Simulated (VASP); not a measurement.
Wanted: the native input for a VASP 6.6.1 run.

| Property | Result |
| --- | --- |
| Task | single point |
| Functional | PBE |
| Potentials or basis | VASP PAW PBE potentials, release 64 (Al, As) |
| Cutoff | 500 eV |
| k mesh | 8 × 8 × 8 |
| Occupations | gaussian, width 0.05 eV |
| Spin | no spin polarisation |
| Dipole correction | no |
| Further INCAR settings | ALGO = Normal; EDIFF = 1e-06; NBANDS = 11 |

The structure of AlAs lies in POSCAR:

```
AlAs
1.0
    0.0000000000      2.8399154745      2.8399154745
    2.8399154745      0.0000000000      2.8399154745
    2.8399154745      2.8399154745      0.0000000000
Al As
1 1
Direct
    0.0000000000      0.0000000000      0.0000000000
    0.7500000000      0.7500000000      0.7500000000
```

This cell differs from its parent crystal: the cell strained.

The input as run:

INCAR

```
  PREC = Accurate
  ENCUT = 500
  EDIFF = 1E-6
  ISMEAR = 0
  SIGMA = 0.05
  LREAL = F
  LASPH = T
  NELM = 120
  ALGO = Normal
  ISIF = 2
  LWAVE = F
  LCHARG = F
  GGA = PE
  NBANDS = 11
  GGA_COMPAT = F
```

KPOINTS

```
Automatic mesh
0
Gamma
  8 8 8
```

Potentials or basis: VASP PAW PBE potentials, release 64 (Al, As).

The run is started by

```sh
$ cat potpaw_PBE.64/Al/POTCAR potpaw_PBE.64/As/POTCAR > POTCAR
$ mpirun -np 1 vasp_std > vasp.out
```

Results of the run:

The pressure is 2.0 GPa and the band gap on the k mesh is 1.45 eV (least direct gap 1.98 eV).

Caveat: the cell differs from its parent crystal (the cell strained).

It took 8.5 s on 1 thread of Intel(R) Xeon(R) 6975P-C (Granite Rapids), with other jobs on the host, peak memory 0.17 GiB.
